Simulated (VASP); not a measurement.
# InGa3As4 (Amm2) in VASP: settings compared

The runs below take InGa3As4 through single point, with PBE, r2SCAN.

All numbers are computed with VASP 6.6.1; they aren't measurements. Logs are shortened: lines on timing, memory, paths and dates and some standing lists are left out, and cuts for length are marked.

### Step 1. The cell of the first run

The structure is orthorhombic, space group Amm2 (No. 38). The conventional cell has a = 4.085 Å, b = 8.179 Å, c = 11.572 Å, α = 90.00°, β = 90.00°, γ = 90.00°. Ga (site symmetry mm2) has 4 As at 2.47 to 2.51 Å within 3.3 Å. Ga (site symmetry m) has 4 As at 2.44 to 2.51 Å within 3.2 Å. In (site symmetry mm2) has 4 As at 2.58 to 2.60 Å within 3.4 Å. As (site symmetry mm2) has 4 Ga at 2.51 Å within 3.3 Å. Within 3.3 Å of As (site symmetry m) lie 3 Ga at 2.47 Å and 1 In at 2.60 Å. Within 3.2 Å of As (site symmetry mm2) lie 2 Ga at 2.44 Å and 2 In at 2.58 Å.

### Step 2. Single point, PBE

File INCAR:

```
SYSTEM = InGa3As4
PREC = Accurate
ENCUT = 520
EDIFF = 1E-6
ISMEAR = -1
SIGMA = 0.02
LREAL = .False.
LASPH = .True.
NELM = 80
ALGO = Normal
ISIF = 2
LWAVE = .False.
LCHARG = .True.
GGA = PE
LELF = .True.
LVHAR = .True.
NBANDS = 46
```

File KPOINTS:

```
regular mesh
0
Gamma
  6 4 4
  0 0 0
```

File POSCAR:

```
InGa3As4
1.0
    4.0853493286      0.0000000000      0.0000000000
    0.0000000000      4.0892979663      5.7857591305
    0.0000000000     -4.0892979663      5.7857591305
Ga In As
3 1 4
Direct
    0.0000000000     -0.0002929345     -0.0002929345
    0.5000000000     -0.0000781922      0.5003053172
    0.5000000000      0.5003053172     -0.0000781922
    0.0000000000      0.4994298317      0.4994298317
    0.5000000000      0.1250420969      0.1250420969
    0.0000000000      0.1105836849      0.6297451842
    0.0000000000      0.6297451842      0.1105836849
    0.5000000000      0.6352650119      0.6352650119
```

Potentials or basis: VASP PAW PBE potentials, release 64 (Ga_d, In_d, As).

Started as:

```
cat potpaw_PBE.64/Ga_d/POTCAR potpaw_PBE.64/In_d/POTCAR potpaw_PBE.64/As/POTCAR > POTCAR
mpirun -np 1 vasp_std > vasp.out
```

OUTCAR:

```text
SYSTEM = InGa3As4
   PREC = Accurate
   ENCUT = 520
   EDIFF = 1E-6
   ISMEAR = -1
   LREAL = .False.
   LASPH = .True.
   NELM = 80
   ISIF = 2
   GGA = PE

 ion  position               nearest neighbor table
   1  0.000  1.000  1.000-   6 2.47   7 2.47   5 2.51   5 2.51
   2  0.500  1.000  0.500-   8 2.44   6 2.47   6 2.47   5 2.51
   3  0.500  0.500  1.000-   8 2.44   7 2.47   7 2.47   5 2.51
   4  0.000  0.499  0.499-   8 2.58   8 2.58   6 2.60   7 2.60
   5  0.500  0.125  0.125-   1 2.51   1 2.51   3 2.51   2 2.51
   6  0.000  0.111  0.630-   2 2.47   2 2.47   1 2.47   4 2.60
   7  0.000  0.630  0.111-   3 2.47   3 2.47   1 2.47   4 2.60
   8  0.500  0.635  0.635-   2 2.44   3 2.44   4 2.58   4 2.58

  LATTYP: Found a base centered orthorhombic cell.
 ALAT       =     8.1785959326
 B/A-ratio  =     1.4148538889
 C/A-ratio  =     0.4995171986

  Lattice vectors:

 A1 = (   0.0000000000,   4.0892979663,  -5.7857591305)
 A2 = (   0.0000000000,   4.0892979663,   5.7857591305)
 A3 = (   4.0853493286,   0.0000000000,   0.0000000000)

Analysis of symmetry for initial positions (statically):
=====================================================================
 Subroutine PRICEL returns:
 Original cell was already a primitive cell.

 Routine SETGRP: Setting up the symmetry group for a
 base centered orthorhombic supercell.

 Subroutine GETGRP returns: Found  4 space group operations
 (whereof  4 operations were pure point group operations)
 out of a pool of  8 trial point group operations.

The static configuration has the point symmetry C_2v.

Analysis of symmetry for dynamics (positions and initial velocities):
=====================================================================
 Subroutine PRICEL returns:
 Original cell was already a primitive cell.

 Routine SETGRP: Setting up the symmetry group for a
 base centered orthorhombic supercell.

 Subroutine GETGRP returns: Found  4 space group operations
 (whereof  4 operations were pure point group operations)
 out of a pool of  8 trial point group operations.

The dynamic configuration has the point symmetry C_2v.

 Subroutine INISYM returns: Found  4 space group operations
 (whereof  4 operations are pure point group operations),
 and found     1 'primitive' translations

----------------------------------------------------------------------------------------

                                     Primitive cell

  volume of cell :     193.3162

  direct lattice vectors                    reciprocal lattice vectors
     4.085349329  0.000000000  0.000000000     0.244777110  0.000000000  0.000000000
     0.000000000  4.089297966  5.785759130     0.000000000  0.122270376  0.086419083
     0.000000000 -4.089297966  5.785759130     0.000000000 -0.122270376  0.086419083

  length of vectors
     4.085349329  7.085009991  7.085009991     0.244777110  0.149727428  0.149727428

  position of ions in fractional coordinates (direct lattice)
     0.000000000  0.999707065  0.999707065
     0.500000000  0.999921808  0.500305317
     0.500000000  0.500305317  0.999921808
     0.000000000  0.499429832  0.499429832
     0.500000000  0.125042097  0.125042097
     0.000000000  0.110583685  0.629745184
     0.000000000  0.629745184  0.110583685
     0.500000000  0.635265012  0.635265012

  ion indices of the primitive-cell ions
   primitive index   ion index
                 1           1
                 2           2
                 3           3
                 4           4
                 5           5
                 6           6
                 7           7
                 8           8

----------------------------------------------------------------------------------------

 KPOINTS: regular mesh

Automatic generation of k-mesh.
 Grid dimensions read from file:
 generate k-points for:    6    4    4

 Generating k-lattice:

  Cartesian coordinates                     Fractional coordinates (reciprocal lattice)
     0.040796185  0.000000000  0.000000000     0.166666667  0.000000000  0.000000000
     0.000000000  0.030567594  0.021604771     0.000000000  0.250000000  0.000000000
     0.000000000 -0.030567594  0.021604771     0.000000000  0.000000000  0.250000000

  Length of vectors
     0.040796185  0.037431857  0.037431857

  Shift w.r.t. Gamma in fractional coordinates (k-lattice)
     0.000000000  0.000000000  0.000000000

 Subroutine IBZKPT returns following result:
 ===========================================

 Found     28 irreducible k-points:

 Following reciprocal coordinates:
            Coordinates               Weight
  0.000000  0.000000  0.000000      1.000000
  0.166667  0.000000  0.000000      2.000000
  0.333333  0.000000  0.000000      2.000000
  0.500000  0.000000  0.000000      1.000000
  0.000000  0.250000  0.000000      4.000000
  0.166667  0.250000  0.000000      8.000000
[... 16 lines left out ...]
  0.333333 -0.250000  0.250000      4.000000
  0.500000 -0.250000  0.250000      2.000000
[... 35 lines left out ...]
   EFERMI_NEDOS =   21; number of points for ismear=-14 and -15
   IALGO  =     38    algorithm
   IMIX   =      4    mixing-type and parameters
     AMIX     =   0.40;   BMIX     =  1.00
     AMIX_MAG =   1.60;   BMIX_MAG =  1.00
  volume/ion in A,a.u.               =      24.16       163.07
  Fermi-wavevector in a.u.,A,eV,Ry     =   1.177867  2.225846 18.876322  1.387371
  Thomas-Fermi vector in A             =   2.314206
   LORBIT       =      0    0 simple, 1 ext, 2 COOP (PROOUT), +10 PAW based schemes
   GGA     = PE    functional components
[... 5 lines left out ...]
 non-spin polarized calculation
  energy-cutoff  :      520.00
  volume of cell :      193.32
 maximum number of plane-waves:      5248
   NGX = 15   NGY = 27   NGZ = 27

 number of electron      72.0000001 magnetization

 Free energy of the ion-electron system (eV)
  ---------------------------------------------------
  ext. energy  EPLUGINS =         0.00000000
  ---------------------------------------------------
  free energy    TOTEN  =       -32.28773303 eV

  energy without entropy =      -32.28711835  energy(sigma->0) =      -32.28742569

 E-fermi :   4.0467     XC(G=0):  -9.3934

 val. band max:        4.0372431101   @ k =   0.0000   0.0000   0.0000
 cond. band min:       4.0542001616   @ k =   0.0000   0.0000   0.0000
 fundamental gap:      0.0169570515
 Fermi energy:         4.0467368301

 k-point     1 :       0.0000    0.0000    0.0000
  band No.  band energies     occupation
      1     -10.9091      2.00000
      2     -10.8850      2.00000
      3     -10.8835      2.00000
      4     -10.8264      2.00000
      5     -10.8218      2.00000
      6     -10.8159      2.00000
[... 38 lines left out ...]
     45       8.4922      0.00000
     46       8.6188      0.00000

 k-point     2 :       0.1667    0.0000    0.0000
  band No.  band energies     occupation
      1     -10.9044      2.00000
      2     -10.8878      2.00000
      3     -10.8843      2.00000
      4     -10.8353      2.00000
      5     -10.8180      2.00000
      6     -10.8156      2.00000
[... 38 lines left out ...]
     45       8.2357      0.00000
     46       8.5908      0.00000

 k-point     3 :       0.3333    0.0000    0.0000
  band No.  band energies     occupation
      1     -10.8980      2.00000
      2     -10.8955      2.00000
      3     -10.8848      2.00000
      4     -10.8541      2.00000
      5     -10.8146      2.00000
      6     -10.8123      2.00000
[... 38 lines left out ...]
     45       9.3884      0.00000
     46       9.5395      0.00000

 k-point     4 :       0.5000    0.0000    0.0000
  band No.  band energies     occupation
      1     -10.9000      2.00000
      2     -10.8984      2.00000
      3     -10.8804      2.00000
      4     -10.8660      2.00000
      5     -10.8122      2.00000
      6     -10.8103      2.00000
[... 920 lines left out ...]
     45       9.1741      0.00000
     46       9.3775      0.00000

 k-point    23 :       0.3333   -0.2500    0.2500
  band No.  band energies     occupation
      1     -10.9002      2.00000
      2     -10.8941      2.00000
      3     -10.8804      2.00000
      4     -10.8612      2.00000
      5     -10.8130      2.00000
      6     -10.8093      2.00000
[... 38 lines left out ...]
     45       9.4815      0.00000
     46       9.6091      0.00000

 k-point    24 :       0.5000   -0.2500    0.2500
  band No.  band energies     occupation
      1     -10.9029      2.00000
      2     -10.8987      2.00000
      3     -10.8826      2.00000
      4     -10.8689      2.00000
      5     -10.8115      2.00000
      6     -10.8072      2.00000
[... 38 lines left out ...]
     45       9.8347      0.00000
     46       9.9582      0.00000

 [... further k-points ...]
[... 5 lines left out ...]
  --------------------------------------------------------------------------------------
  -------------------------------------------------------------------------------------
  Total        3.2831502      3.2932548      3.2728957      0.0000000      0.0000000      0.0000000
  in kB       27.2102815     27.2940266     27.1252937      0.0000000      0.0000000      0.0000000
  external PRESSURE =      27.2098673 kB  Pullay stress =       0.0000000 kB

 VOLUME and BASIS-vectors are now :
 -----------------------------------------------------------------------------
  energy-cutoff  :      520.00
  volume of cell :      193.32
      direct lattice vectors                 reciprocal lattice vectors
     4.085349329  0.000000000  0.000000000     0.244777110  0.000000000  0.000000000
     0.000000000  4.089297966  5.785759130     0.000000000  0.122270376  0.086419083
     0.000000000 -4.089297966  5.785759130     0.000000000 -0.122270376  0.086419083

 POSITION                                       TOTAL-FORCE (eV/Angst)
 -----------------------------------------------------------------------------------
      0.00000      0.00000     11.56813         0.000000     -0.000000      0.037778
      2.04267      2.04308      8.67995         0.000000      0.064038     -0.006283
      2.04267     -2.04308      8.67995         0.000000     -0.064038     -0.006283
      0.00000      0.00000      5.77916         0.000000     -0.000000     -0.044719
      2.04267      0.00000      1.44693         0.000000     -0.000000      0.000781
      0.00000     -2.12301      4.28336         0.000000     -0.005391      0.007119
      0.00000      2.12301      4.28336         0.000000      0.005391      0.007119
      2.04267      0.00000      7.35098         0.000000     -0.000000      0.004489
 -----------------------------------------------------------------------------------
    total drift:                                0.000000     -0.000000      0.000147

  FREE ENERGIE OF THE ION-ELECTRON SYSTEM (eV)
  ---------------------------------------------------
  free  energy   TOTEN  =       -32.2877330348 eV

  energy  without entropy=      -32.2871183451  energy(sigma->0) =      -32.28742569
```

It took 3.5 min on 1 thread of Intel Xeon Platinum 8488C (Sapphire Rapids), shared host; peak memory 0.43 GiB.

What came out:

```yaml
Free_energy: -32.2877 eV
Pressure: 2.7 GPa
Largest_force: 0.064 eV/Å
Band_gap_on_the_k_mesh: 0.02 eV, direct
```

Forces in eV/Å, atoms in the order of the input:
```
Ga   0.000  0.000  0.038
Ga   0.000  0.064 -0.006
Ga   0.000 -0.064 -0.006
In   0.000  0.000 -0.045
As   0.000  0.000  0.001
As   0.000 -0.005  0.007
As   0.000  0.005  0.007
As   0.000  0.000  0.004
```

Caveat: spin-orbit coupling is left out, which moves the levels of the heavy elements.

### Step 3. Single point, PBE

This run uses another cell than the first one, of 25.18 Å³/atom, 1.042 times its volume.

File INCAR:

```
SYSTEM = InGa3As4
ALGO     = Normal         ! electronic algorithm
EDIFF    = 1E-7           ! SCF threshold, eV
ENCUT    = 520            ! plane-wave cutoff, eV
GGA      = PE             ! functional
ISIF     = 2              ! what is computed and relaxed
ISMEAR   = -1             ! smearing method
LASPH    = .True.         ! aspherical terms in the spheres
LCHARG   = .False.        ! write CHGCAR
LREAL    = .False.        ! projectors in reciprocal space
LWAVE    = .False.        ! write WAVECAR
NBANDS   = 46             ! bands
NELM     = 80             ! most SCF steps
PREC     = Accurate       ! precision mode
SIGMA    = 0.02           ! smearing width, eV
```

File KPOINTS:

```
k-points
0
Gamma
  6 4 4
  0 0 0
```

File POSCAR:

```
InGa3As4
1.0
    4.1412591914      0.0000000000      0.0000000000
    0.0000000000      4.1468403242      5.8647930720
    0.0000000000     -4.1468403242      5.8647930720
Ga In As
3 1 4
Direct
    0.0000000000     -0.0003014790     -0.0003014790
    0.5000000000      0.0001370215      0.4999646272
    0.5000000000      0.4999646272      0.0001370215
    0.0000000000      0.4993668871      0.4993668871
    0.5000000000      0.1249651528      0.1249651528
    0.0000000000      0.1110014191      0.6296939473
    0.0000000000      0.6296939473      0.1110014191
    0.5000000000      0.6351724241      0.6351724241
```

Potentials or basis: VASP PAW PBE potentials, release 64 (Ga_d, In_d, As).

Started as:

```
cat potpaw_PBE.64/Ga_d/POTCAR potpaw_PBE.64/In_d/POTCAR potpaw_PBE.64/As/POTCAR > POTCAR
mpirun -np 1 vasp_std > vasp.out
```

Run time: 3.6 min. Hardware: 1 thread of Intel Xeon Platinum 8488C (Sapphire Rapids), shared host; peak memory 0.45 GiB.

The run converged. Its results:

- Free energy: -32.3590 eV
- Pressure: 0.1 GPa
- Largest force: 0.005 eV/Å
- Band gap on the k mesh: 0.08 eV, direct

Forces on the atoms (eV/Å):
```
Ga   0.000  0.000  0.003
Ga   0.000  0.001 -0.001
Ga   0.000 -0.001 -0.001
In   0.000  0.000 -0.003
As   0.000  0.000  0.001
As   0.000  0.005  0.002
As   0.000 -0.005  0.002
As   0.000  0.000 -0.004
```

Levels at points of the mesh, in eV from the valence-band top:
| k point | band 32 | band 33 | band 34 | band 35 | band 36 | band 37 | band 38 | band 39 | band 40 | band 41 |
| --- | --- | --- | --- | --- | --- | --- | --- | --- | --- | --- |
| (0.00, 0.00, 0.00) | -1.03 | -0.88 | -0.21 | -0.02 | 0.00 | 0.08 | 0.74 | 1.01 | 1.61 | 1.80 |
| (0.50, 0.00, 0.00) | -3.02 | -2.97 | -2.82 | -1.24 | -0.93 | 2.28 | 2.81 | 4.19 | 4.19 | 4.52 |
| (0.00, 0.50, 0.00) | -1.76 | -0.73 | -0.73 | -0.46 | -0.37 | 0.92 | 1.42 | 2.02 | 2.49 | 4.25 |
| (0.50, 0.50, 0.00) | -2.74 | -1.94 | -1.92 | -1.76 | -1.57 | 1.98 | 1.99 | 2.39 | 2.44 | 4.14 |
| (0.00, 0.50, 0.50) | -1.66 | -1.44 | -1.31 | -1.23 | -0.79 | 1.92 | 2.05 | 2.29 | 2.64 | 2.94 |
| (0.50, 0.50, 0.50) | -2.34 | -1.19 | -1.00 | -0.96 | -0.85 | 0.66 | 0.92 | 1.58 | 1.60 | 1.72 |

Caveat: spin-orbit coupling is left out, which moves the levels of the heavy elements.

### Step 4. Single point, r2SCAN

File POSCAR:

```
InGa3As4
1.0
    4.0853493286      0.0000000000      0.0000000000
    0.0000000000      4.0892979663      5.7857591305
    0.0000000000     -4.0892979663      5.7857591305
Ga In As
3 1 4
Direct
    0.0000000000     -0.0002929345     -0.0002929345
    0.5000000000     -0.0000781922      0.5003053172
    0.5000000000      0.5003053172     -0.0000781922
    0.0000000000      0.4994298317      0.4994298317
    0.5000000000      0.1250420969      0.1250420969
    0.0000000000      0.1105836849      0.6297451842
    0.0000000000      0.6297451842      0.1105836849
    0.5000000000      0.6352650119      0.6352650119
```

File INCAR.step1:

```
SYSTEM = InGa3As4
  PREC = Accurate
  ENCUT = 520
  ISMEAR = -1
  SIGMA = 0.02
  LREAL = .False.
  LASPH = .True.
  NELM = 80
  NBANDS = 46
  GGA = PE
  ALGO = Normal
  EDIFF = 1E-4
  LWAVE = .True.
  LCHARG = .False.
```

File INCAR.step2:

```
SYSTEM = InGa3As4
  PREC = Accurate
  ENCUT = 520
  EDIFF = 1E-6
  ISMEAR = -1
  SIGMA = 0.02
  LREAL = .False.
  LASPH = .True.
  NELM = 80
  ALGO = Normal
  ISIF = 2
  LWAVE = .False.
  LCHARG = .False.
  METAGGA = R2SCAN
  LMIXTAU = .True.
  NBANDS = 46
  ISTART = 1
```

File KPOINTS:

```
regular mesh
0
Gamma
  6 4 4
  0 0 0
```

Started as:

```
cat potpaw_PBE.64/Ga_d/POTCAR potpaw_PBE.64/In_d/POTCAR potpaw_PBE.64/As/POTCAR > POTCAR
cp INCAR.step1 INCAR
mpirun -np 1 vasp_std > vasp.out
cp INCAR.step2 INCAR
mpirun -np 1 vasp_std > vasp.out
```

Run time: 11 min. Hardware: 1 thread of Intel Xeon Platinum 8488C (Sapphire Rapids), shared host; peak memory 0.45 GiB.

It converged, with:

| Property | Result |
| --- | --- |
| Free energy | -119.0126 eV |
| Pressure | 0.1 GPa |
| Largest force | 0.006 eV/Å |
| Band gap on the k mesh | 0.38 eV, direct |

Forces in eV/Å, atoms in the order of the input:
```
Ga   0.000  0.000  0.006
Ga   0.000  0.003  0.003
Ga   0.000 -0.003  0.003
In   0.000  0.000 -0.004
As   0.000  0.000 -0.004
As   0.000  0.002  0.001
As   0.000 -0.002  0.001
As   0.000  0.000 -0.006
```

Levels at points of the mesh, in eV from the valence-band top:
| k point | band 33 | band 34 | band 35 | band 36 | band 37 | band 38 | band 39 | band 40 |
| --- | --- | --- | --- | --- | --- | --- | --- | --- |
| (0.00, 0.00, 0.00) | -1.05 | -0.09 | -0.09 | 0.00 | 0.38 | 1.08 | 1.39 | 1.76 |
| (0.50, 0.00, 0.00) | -3.32 | -3.14 | -1.44 | -1.10 | 2.62 | 3.22 | 4.67 | 4.67 |
| (0.00, 0.50, 0.00) | -0.89 | -0.89 | -0.59 | -0.49 | 1.28 | 1.81 | 2.24 | 2.80 |
| (0.50, 0.50, 0.00) | -2.22 | -2.19 | -2.02 | -1.80 | 2.20 | 2.21 | 2.65 | 2.72 |
| (0.00, 0.50, 0.50) | -1.67 | -1.51 | -1.44 | -0.94 | 2.12 | 2.24 | 2.63 | 3.02 |
| (0.50, 0.50, 0.50) | -1.40 | -1.19 | -1.14 | -1.01 | 1.00 | 1.28 | 1.73 | 1.73 |

Caveat: the PAW data sets were made with another functional, which shifts forces and pressure a little; spin-orbit coupling is left out, which moves the levels of the heavy elements.

### Step 5. Overview

| level | cell | gap on the mesh (eV) | pressure (GPa) | largest force (eV/Å) |
| --- | --- | --- | --- | --- |
| PBE | a = 4.085, b = 7.085, c = 7.085 Å, angles 70.5, 90.0, 90.0°, 8 atoms | 0.02 | 2.7 | 0.06 |
| PBE | a = 4.141, b = 7.183, c = 7.183 Å, angles 70.5, 90.0, 90.0°, 8 atoms | 0.08 | 0.1 | 0.01 |
| r2SCAN | a = 4.085, b = 7.085, c = 7.085 Å, angles 70.5, 90.0, 90.0°, 8 atoms | 0.38 | 0.1 | 0.01 |

Alike in all rows: task single point; potentials or basis VASP PAW PBE potentials, release 64 (Ga_d, In_d, As); no spin polarisation; k mesh 6 × 4 × 4; cutoff (eV) 520; smearing fermi-dirac 0.02 eV.

Caveats: spin-orbit coupling is left out, which moves the levels of the heavy elements; the PAW data sets were made with another functional, which shifts forces and pressure a little (some runs).

Total energies depend on the potentials used, so only differences within one code and one set of settings carry meaning.
